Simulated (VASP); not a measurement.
# Si2C3 (P-3m1) in VASP: notebook

The runs below take Si2C3 through single point, with PBE.

Everything below comes from runs of VASP 6.6.1. Logs are shortened: lines on timing, memory, paths and dates and some standing lists are left out, and cuts for length are marked.

### Step 1. The cell of the first run

The structure is trigonal, space group P-3m1 (No. 164). The conventional cell has a = 2.662 Å, b = 2.662 Å, c = 20.909 Å, α = 90.00°, β = 90.00°, γ = 120.00°. Si (site symmetry 3m) has 3 C at 1.90 Å and 1 Si at 2.42 Å within 2.5 Å. Within 2.7 Å of Si (site symmetry 3m) lie 3 C at 2.02 Å and 7 Si at 2.42 to 2.66 Å. C (site symmetry 3m) has 6 Si at 1.90 to 2.02 Å within 2.5 Å. C (site symmetry 3m) has 3 C at 1.54 Å within 2.0 Å. Within 2.0 Å of C (site symmetry 3m) lie 3 C at 1.54 Å.

### Step 2. Single point, PBE

Contents of INCAR:

```
SYSTEM = Si2C3
PREC = Accurate
ENCUT = 520
EDIFF = 1E-6
ISMEAR = 0
SIGMA = 0.1
LREAL = .FALSE.
LASPH = .TRUE.
NELM = 80
ALGO = Normal
ISIF = 2
LWAVE = .FALSE.
LCHARG = .TRUE.
GGA = PE
LELF = .TRUE.
LVHAR = .TRUE.
NBANDS = 31
```

Contents of KPOINTS:

```
Automatic mesh
0
G
  6 6 1
  0 0 0
```

Contents of POSCAR:

```
Si2C3
1.0
    2.6621803560      0.0000000028      0.0000000000
   -1.3310901805      2.3055158164      0.0000000000
    0.0000000000      0.0000000000     20.9089838672
Si C
4 6
Direct
    0.3333333333      0.6666666667      0.0514018211
    0.3333333333      0.6666666667      0.1673094730
    0.6666666667      0.3333333333      0.9485981789
    0.6666666667      0.3333333333      0.8326905270
    0.3333333333      0.6666666667      0.8953030041
    0.3333333333      0.6666666667      0.4095404296
    0.3333333333      0.6666666667      0.5904860162
    0.6666666667      0.3333333333      0.1046969959
    0.6666666667      0.3333333333      0.4095139838
    0.6666666667      0.3333333333      0.5904595704
```

Potentials or basis: VASP PAW PBE potentials, release 64 (Si, C).

Command:

```console
$ cat potpaw_PBE.64/Si/POTCAR potpaw_PBE.64/C/POTCAR > POTCAR
$ mpirun -np 1 vasp_std > vasp.out
```

OUTCAR:

```text
SYSTEM = Si2C3
   PREC = Accurate
   ENCUT = 520
   EDIFF = 1E-6
   ISMEAR = 0
   LREAL = .FALSE.
   LASPH = .TRUE.
   NELM = 80
   ISIF = 2
   GGA = PE

 ion  position               nearest neighbor table
   1  0.333  0.667  0.051-   8 1.90   8 1.90   8 1.90   2 2.42   3 2.64   3 2.64   3 2.64
   2  0.333  0.667  0.167-   8 2.02   8 2.02   8 2.02   1 2.42
   3  0.667  0.333  0.949-   5 1.90   5 1.90   5 1.90   4 2.42   1 2.64   1 2.64   1 2.64
   4  0.667  0.333  0.833-   5 2.02   5 2.02   5 2.02   3 2.42
   5  0.333  0.667  0.895-   3 1.90   3 1.90   3 1.90   4 2.02   4 2.02   4 2.02
   6  0.333  0.667  0.410-   9 1.54   9 1.54   9 1.54
   7  0.333  0.667  0.590-  10 1.54  10 1.54  10 1.54
   8  0.667  0.333  0.105-   1 1.90   1 1.90   1 1.90   2 2.02   2 2.02   2 2.02
   9  0.667  0.333  0.410-   6 1.54   6 1.54   6 1.54
  10  0.667  0.333  0.590-   7 1.54   7 1.54   7 1.54

  LATTYP: Found a hexagonal cell.
 ALAT       =     2.6621803560
 C/A-ratio  =     7.8540823953

  Lattice vectors:

 A1 = (   2.6621803560,   0.0000000028,   0.0000000000)
 A2 = (  -1.3310901805,   2.3055158164,   0.0000000000)
 A3 = (   0.0000000000,   0.0000000000,  20.9089838672)

Analysis of symmetry for initial positions (statically):
=====================================================================
 Subroutine PRICEL returns:
 Original cell was already a primitive cell.

 Routine SETGRP: Setting up the symmetry group for a
 hexagonal supercell.

 Subroutine GETGRP returns: Found 12 space group operations
 (whereof 12 operations were pure point group operations)
 out of a pool of 24 trial point group operations.

The static configuration has the point symmetry D_3d.

Analysis of symmetry for dynamics (positions and initial velocities):
=====================================================================
 Subroutine PRICEL returns:
 Original cell was already a primitive cell.

 Routine SETGRP: Setting up the symmetry group for a
 hexagonal supercell.

 Subroutine GETGRP returns: Found 12 space group operations
 (whereof 12 operations were pure point group operations)
 out of a pool of 24 trial point group operations.

The dynamic configuration has the point symmetry D_3d.

 Subroutine INISYM returns: Found 12 space group operations
 (whereof 12 operations are pure point group operations),
[... 99 lines left out ...]
   NFREE  =      0    steps in history (QN), initial steepest desc. (CG)
   ISIF   =      2    stress and relaxation
   ISYM   =      2    0-nonsym 1-usesym 2-fastsym
   POTIM  = 0.5000    time-step for ionic-motion
   TEBEG  =    0.0;   TEEND  =   0.0 temperature during run
   PSTRESS=    0.0 pullay stress
   NELECT =      40.0000    total number of electrons
   NUPDOWN=      -1.0000    fix difference up-down
   EMIN   =  10.00;   EMAX   =-10.00  energy-range for DOS
   EFERMI =   0.00;   METHOD = LEGACY
   ISMEAR =     0;   SIGMA  =   0.10  broadening in eV -4-tet -1-fermi 0-gaus
   EFERMI_NEDOS =   21; number of points for ismear=-14 and -15
   IALGO  =     38    algorithm
   IMIX   =      4    mixing-type and parameters
     AMIX     =   0.40;   BMIX     =  1.00
     AMIX_MAG =   1.60;   BMIX_MAG =  1.00
  volume/ion in A,a.u.               =      12.83        86.60
  Fermi-wavevector in a.u.,A,eV,Ry     =   1.109980  2.097559 16.763147  1.232057
  Thomas-Fermi vector in A             =   2.246527
   LORBIT       =      0    0 simple, 1 ext, 2 COOP (PROOUT), +10 PAW based schemes
   GGA     = PE    functional components
   LHFCALC =     F    Hartree Fock is set to
   AEXX    =    0.0000 exact exchange contribution
   IVDW    =     0    specifies the selected vdW correction
   LEPSILON=     F    determine dielectric tensor
   LRPA    =     F    only Hartree local field effects (RPA)
 non-spin polarized calculation
 Gauss-broadening in eV      SIGMA  =   0.10
  energy-cutoff  :      520.00
  volume of cell :      128.33
 maximum number of plane-waves:      3507
 NGX is ok and might be reduce to    20

 number of electron      39.9999999 magnetization

 Free energy of the ion-electron system (eV)
  ---------------------------------------------------
  ext. energy  EPLUGINS =         0.00000000
  ---------------------------------------------------
  free energy    TOTEN  =       -69.66362153 eV

  energy without entropy =      -69.64467796  energy(sigma->0) =      -69.65414975

 E-fermi :   5.7936     XC(G=0):  -9.4579

 val. band max:        5.7524719358   @ k =   0.3333   0.1667   0.0000
 cond. band min:       5.9059640670   @ k =   0.3333   0.3333   0.0000
 fundamental gap:      0.1534921312
 Fermi energy:         5.7936414641

 k-point     1 :       0.0000    0.0000    0.0000
  band No.  band energies     occupation
      1     -12.9484      2.00000
      2     -12.5755      2.00000
      3     -12.0470      2.00000
      4     -11.9834      2.00000
      5      -8.2401      2.00000
      6      -6.5202      2.00000
[... 227 lines left out ...]
     30      10.8356      0.00000
     31      14.5043      0.00000

------------------------ aborting loop because EDIFF is reached ----------------------------------------

  FORCE on cell =-STRESS in cart. coord.  units (eV):
  Direction    XX          YY          ZZ          XY          YZ          ZX
  --------------------------------------------------------------------------------------
  -------------------------------------------------------------------------------------
  Total        0.0656020      0.0656020     -0.3316342     -0.0000000     -0.0000000      0.0000000
  in kB        0.8190095      0.8190095     -4.1402954     -0.0000000     -0.0000000      0.0000000
  external PRESSURE =      -0.8340921 kB  Pullay stress =       0.0000000 kB

 VOLUME and BASIS-vectors are now :
 -----------------------------------------------------------------------------
  energy-cutoff  :      520.00
  volume of cell :      128.33
      direct lattice vectors                 reciprocal lattice vectors
     2.662180356  0.000000003  0.000000000     0.375631950  0.216871208  0.000000000
    -1.331090180  2.305515816  0.000000000    -0.000000000  0.433742416  0.000000000
     0.000000000  0.000000000 20.908983867     0.000000000  0.000000000  0.047826332

 POSITION                                       TOTAL-FORCE (eV/Angst)
 -----------------------------------------------------------------------------------
     -0.00000      1.53701      1.07476         0.000000      0.000000      0.052594
     -0.00000      1.53701      3.49827         0.000000      0.000000     -0.048773
      1.33109      0.76851     19.83422         0.000000      0.000000     -0.052594
      1.33109      0.76851     17.41071         0.000000      0.000000      0.048773
     -0.00000      1.53701     18.71988         0.000000      0.000000      0.002239
     -0.00000      1.53701      8.56307         0.000000     -0.000000     -0.009102
     -0.00000      1.53701     12.34646         0.000000     -0.000000     -0.008194
      1.33109      0.76851      2.18911         0.000000      0.000000     -0.002239
      1.33109      0.76851      8.56252        -0.000000     -0.000000      0.008194
      1.33109      0.76851     12.34591        -0.000000      0.000000      0.009102
 -----------------------------------------------------------------------------------
    total drift:                                0.000000     -0.000000     -0.000000

  FREE ENERGIE OF THE ION-ELECTRON SYSTEM (eV)
  ---------------------------------------------------
  free  energy   TOTEN  =       -69.6636215270 eV

  energy  without entropy=      -69.6446779636  energy(sigma->0) =      -69.65414975
```

OSZICAR:

```text
N       E                     dE             d eps       ncg     rms          rms(c)
DAV:   1     0.149174441490E+03    0.14917E+03   -0.18278E+04   434   0.114E+03
DAV:   2    -0.601579353239E+02   -0.20933E+03   -0.19890E+03   577   0.220E+02
DAV:   3    -0.749478104511E+02   -0.14790E+02   -0.14619E+02   549   0.567E+01
DAV:   4    -0.752953424708E+02   -0.34753E+00   -0.34675E+00   589   0.965E+00
DAV:   5    -0.753059984155E+02   -0.10656E-01   -0.10653E-01   589   0.163E+00    0.156E+01
DAV:   6    -0.698346004249E+02    0.54714E+01   -0.12957E+01   535   0.150E+01    0.794E+00
DAV:   7    -0.697973188505E+02    0.37282E-01   -0.36339E+00   556   0.760E+00    0.339E+00
DAV:   8    -0.701283359506E+02   -0.33102E+00   -0.80378E-01   567   0.439E+00    0.232E+00
DAV:   9    -0.697765016702E+02    0.35183E+00   -0.50937E-01   535   0.281E+00    0.137E+00
DAV:  10    -0.696847112693E+02    0.91790E-01   -0.73253E-02   550   0.125E+00    0.807E-01
DAV:  11    -0.696638571491E+02    0.20854E-01   -0.67581E-02   542   0.113E+00    0.354E-01
DAV:  12    -0.696639986176E+02   -0.14147E-03   -0.10000E-02   497   0.488E-01    0.200E-01
DAV:  13    -0.696638488841E+02    0.14973E-03   -0.12389E-03   535   0.175E-01    0.866E-02
DAV:  14    -0.696636774826E+02    0.17140E-03   -0.48647E-04   581   0.117E-01    0.339E-02
DAV:  15    -0.696636345269E+02    0.42956E-04   -0.17239E-04   511   0.552E-02    0.194E-02
DAV:  16    -0.696636256755E+02    0.88515E-05   -0.14676E-05   580   0.183E-02    0.109E-02
DAV:  17    -0.696636212324E+02    0.44431E-05   -0.72241E-06   533   0.142E-02    0.363E-03
DAV:  18    -0.696636215270E+02   -0.29464E-06   -0.10305E-06   416   0.404E-03
   1 F= -.69663622E+02 E0= -.69654150E+02  d E =-.189436E-01
```

stdout:

```text
POSCAR found type information on POSCAR SiC
 POSCAR found :  2 types and      10 ions
 scaLAPACK will be used
 LDA part: xc-table for (Slater+PW92), standard interpolation
 POSCAR, INCAR and KPOINTS ok, starting setup
 FFT: planning ... GRIDC
 FFT: planning ... GRID_SOFT
 FFT: planning ... GRID
 WAVECAR not read
 entering main loop
```

Run time: 51 s. Hardware: 1 thread of Intel Xeon Platinum 8488C (Sapphire Rapids), shared host; peak memory 0.23 GiB.

What came out:

```yaml
Free_energy: -69.6636 eV
Pressure: -0.1 GPa
Largest_force: 0.053 eV/Å
Band_gap_on_the_k_mesh: zero (bands 20 and 21 overlap by 2.04 eV)
```

Forces on the atoms (eV/Å):
```
Si   0.000  0.000  0.053
Si   0.000  0.000 -0.049
Si   0.000  0.000 -0.053
Si   0.000  0.000  0.049
C    0.000  0.000  0.002
C    0.000  0.000 -0.009
C    0.000  0.000 -0.008
C    0.000  0.000 -0.002
C    0.000  0.000  0.008
C    0.000  0.000  0.009
```

Caveat: the k points lie up to 0.45 Å⁻¹ apart, too coarse for converged energies and pressures of a metal.

### Step 3. Single point, PBE

This run uses another cell than the first one, of 13.77 Å³/atom.

Contents of INCAR:

```
SYSTEM = Si2C3
PREC = Accurate
ENCUT = 520
EDIFF = 1E-7
ISMEAR = 0
SIGMA = 0.1
LREAL = .False.
LASPH = .True.
NELM = 60
ALGO = Normal
ISIF = 2
LWAVE = .False.
LCHARG = .False.
GGA = PE
NBANDS = 31
```

Contents of KPOINTS:

```
regular mesh
0
Gamma
  6 6 1
  0 0 0
```

Contents of POSCAR:

```
Si2C3
1.0
    2.7256889300      0.0000000000      0.0000000000
   -1.3628444700      2.3605158600      0.0000000000
    0.0000000000      0.0000000000     21.3969796800
Si C
4 6
Direct
    0.3333333300      0.6666666700      0.0500000000
    0.3333333300      0.6666666700      0.2500000000
    0.6666666700      0.3333333300      0.9500000000
    0.6666666700      0.3333333300      0.7500000000
    0.3333333300      0.6666666700      0.8500000000
    0.3333333300      0.6666666700      0.4500000000
    0.3333333300      0.6666666700      0.6500000000
    0.6666666700      0.3333333300      0.1500000000
    0.6666666700      0.3333333300      0.3500000000
    0.6666666700      0.3333333300      0.5500000000
```

Potentials or basis: VASP PAW PBE potentials, release 64 (Si, C).

Command:

```console
$ cat potpaw_PBE.64/Si/POTCAR potpaw_PBE.64/C/POTCAR > POTCAR
$ mpirun -np 1 vasp_std > vasp.out
```

OUTCAR:

```text
SYSTEM = Si2C3
   PREC = Accurate
   ENCUT = 520
   EDIFF = 1E-7
   ISMEAR = 0
   LREAL = .False.
   LASPH = .True.
   NELM = 60
   ISIF = 2
   GGA = PE

 ion  position               nearest neighbor table
   1  0.333  0.667  0.050-   3 2.66   3 2.66   3 2.66
   2  0.333  0.667  0.250-
   3  0.667  0.333  0.950-   1 2.66   1 2.66   1 2.66
   4  0.667  0.333  0.750-
   5  0.333  0.667  0.850-
   6  0.333  0.667  0.450-
   7  0.333  0.667  0.650-
   8  0.667  0.333  0.150-
[... 436 lines left out ...]
  Total      -15.3492526    -15.3492527    -23.4545554      0.0000000      0.0000000      0.0000000
  in kB     -178.6331800   -178.6331806   -272.9619421      0.0000004      0.0000000      0.0000000
  external PRESSURE =    -210.0761009 kB  Pullay stress =       0.0000000 kB

 VOLUME and BASIS-vectors are now :
 -----------------------------------------------------------------------------
  energy-cutoff  :      520.00
  volume of cell :      137.67
      direct lattice vectors                 reciprocal lattice vectors
     2.725688930  0.000000000  0.000000000     0.366879723  0.211818107  0.000000000
    -1.362844470  2.360515860  0.000000000     0.000000000  0.423636213  0.000000000
     0.000000000  0.000000000 21.396979680     0.000000000  0.000000000  0.046735568

 POSITION                                       TOTAL-FORCE (eV/Angst)
 -----------------------------------------------------------------------------------
     -0.00000      1.57368      1.06985         0.000000     -0.000000      2.144858
     -0.00000      1.57368      5.34924         0.000000     -0.000000     -0.029511
      1.36284      0.78684     20.32713         0.000000      0.000000     -2.144858
      1.36284      0.78684     16.04773        -0.000000      0.000000      0.029511
     -0.00000      1.57368     18.18743        -0.000000     -0.000000      0.297403
     -0.00000      1.57368      9.62864        -0.000000      0.000000     -0.261537
     -0.00000      1.57368     13.90804         0.000000      0.000000     -0.145501
      1.36284      0.78684      3.20955         0.000000      0.000000     -0.297403
      1.36284      0.78684      7.48894        -0.000000      0.000000      0.145501
      1.36284      0.78684     11.76834         0.000000     -0.000000      0.261537
 -----------------------------------------------------------------------------------
    total drift:                               -0.000000      0.000000      0.000000

  FREE ENERGIE OF THE ION-ELECTRON SYSTEM (eV)
  ---------------------------------------------------
  free  energy   TOTEN  =       -43.9513455129 eV

  energy  without entropy=      -43.9098688500  energy(sigma->0) =      -43.93060718
```

Run time: 46 s. Hardware: 1 thread of Intel Xeon Platinum 8488C (Sapphire Rapids), shared host; peak memory 0.23 GiB.

Results:

| Property | Result |
| --- | --- |
| Free energy | -43.9513 eV |
| Pressure | -21.0 GPa |
| Largest force | 2.145 eV/Å |
| Band gap on the k mesh | zero (bands 20 and 21 overlap by 4.85 eV) |

Forces on the atoms (eV/Å):
```
Si   0.000  0.000  2.145
Si   0.000  0.000 -0.030
Si   0.000  0.000 -2.145
Si   0.000  0.000  0.030
C    0.000  0.000  0.297
C    0.000  0.000 -0.262
C    0.000  0.000 -0.146
C    0.000  0.000 -0.297
C    0.000  0.000  0.146
C    0.000  0.000  0.262
```

Stress tensor (GPa, compression positive):
```
-17.86   0.00   0.00
  0.00 -17.86   0.00
  0.00   0.00 -27.30
```

Levels at points of the mesh, in eV from the Fermi level:
```tsv
k point	band 17	band 18	band 19	band 20	band 21	band 22	band 23	band 24
(0.00, 0.00, 0.00)	2.97	3.09	3.09	3.27	3.27	3.29	3.29	3.32
(0.50, 0.00, 0.00)	-2.60	-2.29	-1.56	-1.11	-0.86	0.42	0.88	1.36
```

Caveat: the k points lie up to 0.44 Å⁻¹ apart, too coarse for converged energies and pressures of a metal; forces of over 1 eV/Å act on the atoms, so gaps and moduli don't describe the material at rest.

The gap in the log of VASP goes by the Fermi energy; the results here count the filled bands.